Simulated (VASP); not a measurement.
MgH12Cl2O6: single point with r2SCAN+D3(BJ)

System: MgH12Cl2O6.

```
CELL_PARAMETERS angstrom
6.46809 0.00000 0.00000
0.00000 6.46809 0.00000
0.00000 0.00000 6.46809
ATOMIC_POSITIONS crystal
O 0.20564 0.25845 0.17402
O 0.83920 0.92108 0.30468
O 0.58407 0.30805 0.27430
O 0.14595 0.84744 0.93482
O 0.86992 0.21864 0.58373
O 0.44440 0.11394 0.65526
H 0.14420 0.36507 0.27385
H 0.12443 0.13160 0.19182
H 0.77666 0.98381 0.18888
H 0.94649 0.84354 0.24216
H 0.65584 0.37659 0.15705
H 0.46051 0.29199 0.20210
H 0.26892 0.76364 0.93729
H 0.07988 0.80503 0.80656
H 0.00178 0.28144 0.64314
H 0.87816 0.07707 0.52750
H 0.33164 0.09035 0.75208
H 0.50179 0.97876 0.63077
Mg 0.59430 0.38812 0.56646
Cl 0.70004 0.55783 0.86705
Cl 0.32098 0.62648 0.45899
```

- Program: VASP 6.6.1
- Task: single point
- Functional: r2SCAN
- Dispersion: D3(BJ)
- Potentials or basis: VASP PAW PBE potentials, release 64 (O, H, Mg, Cl)
- Cutoff: 580 eV
- k mesh: 1 × 1 × 1
- Occupations: fermi-dirac, width 0.05 eV
- Spin: no spin polarisation

The pressure is -0.9 GPa. The largest force is 3.483 eV/Å and the dispersion energy per atom is -0.025 eV.

Forces on the atoms (eV/Å):
```
O   -1.702  0.715  1.040
O    0.133 -0.137  1.107
O    3.348  0.394 -0.875
O   -0.152  0.389 -0.435
O    1.406  1.234  0.937
O   -0.281  0.372  0.408
H    1.058 -1.380 -1.339
H    0.419  0.599 -0.133
H   -0.975  0.740 -0.737
H    1.015 -0.980 -0.312
H    0.498  0.102  0.716
H   -3.191 -0.739 -0.334
H    0.327 -0.272  0.189
H   -0.061 -0.098  0.309
H   -1.962 -1.358 -0.926
H    0.563  0.599 -0.312
H    0.199 -0.041  0.020
H    0.006 -0.294 -0.241
Mg  -0.259 -0.299  0.285
Cl  -0.065  0.246  0.119
Cl  -0.324  0.205  0.516
```

Stress tensor (GPa, compression positive):
```
 0.84 -1.03  0.89
-1.03 -1.94  0.38
 0.89  0.38 -1.64
```

Levels at points of the mesh, in eV from the Fermi level:
```csv
k point,band 28,band 29,band 30,band 31,band 32,band 33,band 34,band 35,band 36,band 37
"(0.00, 0.00, 0.00)",-1.98,-1.96,-1.73,-1.54,-1.29,3.11,5.79,6.28,6.73,6.88
```

It took 110 s on 1 thread of Intel Xeon 8481C, on a shared host, peak memory 0.43 GiB.

Caveat: the k points lie up to 0.97 Å⁻¹ apart, too coarse for converged energies, forces and pressures; the atoms stand as in a frame of molecular dynamics; the PAW data sets were made with another functional, which shifts forces and pressure a little.
